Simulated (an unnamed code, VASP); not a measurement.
# Two plane-wave programs on Ti

INCAR

```
ALGO     = Fast           # electronic algorithm
EDIFF    = 1E-6           # SCF threshold, eV
ENCUT    = 520            # plane-wave cutoff, eV
GGA      = CA             # functional
ISIF     = 2              # what is computed and relaxed
ISMEAR   = 0              # smearing method
LASPH    = T              # aspherical terms in the spheres
LCHARG   = T              # write CHGCAR
LELF     = T              # ELF
LREAL    = F              # projectors in reciprocal space
LVHAR    = T            
LWAVE    = F              # write WAVECAR
NBANDS   = 25             # bands
NELM     = 100            # most SCF steps
PREC     = Accurate       # precision mode
SIGMA    = 0.15           # smearing width, eV
```

The input KPOINTS:

```
k-points
0
Gamma
  12 12 14
```

POSCAR

```
Ti
1.0
    4.4880019607      0.0000000000      0.0000000000
   -2.2440009803      3.8867237102      0.0000000000
    0.0000000000      0.0000000000      2.7934339220
Ti
3
Direct
    0.0000000000      0.0000000000      0.0000000000
    0.3333333333      0.6666666667      0.5000000000
    0.6666666667      0.3333333333      0.5000000000
```

Input for the unnamed code:

```yaml
crystal:
  lattice:
    - [4.4880019607, 0.0, 0.0]
    - [-2.2440009803, 3.8867237102, 0.0]
    - [0.0, 0.0, 2.793433922]
  atoms:
    - { symbol: Ti, position: [0.0, 0.0, 0.0] }
    - { symbol: Ti, position: [0.3333333333, 0.6666666667, 0.5] }
    - { symbol: Ti, position: [0.6666666667, 0.3333333333, 0.5] }
basis:
  ecutwfc: 520.0
kpoints:
  mp_grid: { grid: [12, 12, 14] }
hamiltonian:
  xc: lda
  pseudopotentials: { kind: paw, paw: { folder: soft_1 } }
scf:
  occupations: { method: gaussian, width: 0.15 }
output:
  forces: true
  stress: true
  eigenvalues: true
  write_density: true
  write_potential: true
  elf: true
  volumetric_format: npy
```

Change from the starting cell: mode 6 frozen in at +0.000 Å, equal normal strain along x, y and z +0.0083.

Alike in both runs: task single point; functional LDA; k mesh 12 × 12 × 14; occupations gaussian, width 0.15 eV; no spin polarisation.

|  | VASP | unnamed code |
| --- | --- | --- |
| version | VASP 6.6.1 | unnamed code |
| potentials or method | VASP PAW LDA potentials, release 64 (Ti_sv) | scalar-relativistic, plane waves, PAW |
| plane-wave cutoff (eV) | 520 | 520 |
| valence electrons in the cell | 36 | 36 |

The unnamed code gave:

| Item | Value |
| --- | --- |
| gap on the k mesh at the Fermi level (eV) | none |
| pressure (GPa) | -3.0 |
| traceless stress, the component that is largest in VASP (GPa) | -0.13 |

Question: Estimate VASP's values.

Answer: gap on the k mesh at the Fermi level (eV): none; pressure (GPa): -3.2; traceless stress, the component that is largest in VASP (GPa): -0.11.

The unnamed code warns that its potentials were made for another functional, while VASP's fit it. LDA's correlation is that of Perdew and Zunger in VASP and of Perdew and Wang (1992) in the unnamed code. A gap of «none» marks a metal or a gap that the smearing closes.

Run times:

|  | unnamed code | VASP |
| --- | --- | --- |
| wall time | 15 s | not given |
| run on | 2 threads | 1 core |
| processor | Arm Neoverse N1 | Intel Xeon 8259CL |
| launch command | `dft run input.yaml --threads 2 --pin off --max-ram 4096MiB --backend cpu --events-out ev --progress --plain --runs-dir out` | `mpirun -np 1 vasp_std > vasp.out` |

Each run was timed once on a host shared with other jobs, which can slow it. A run may also have computed things that aren't shown. The unnamed code was a development build. These times show the scale of the cost.
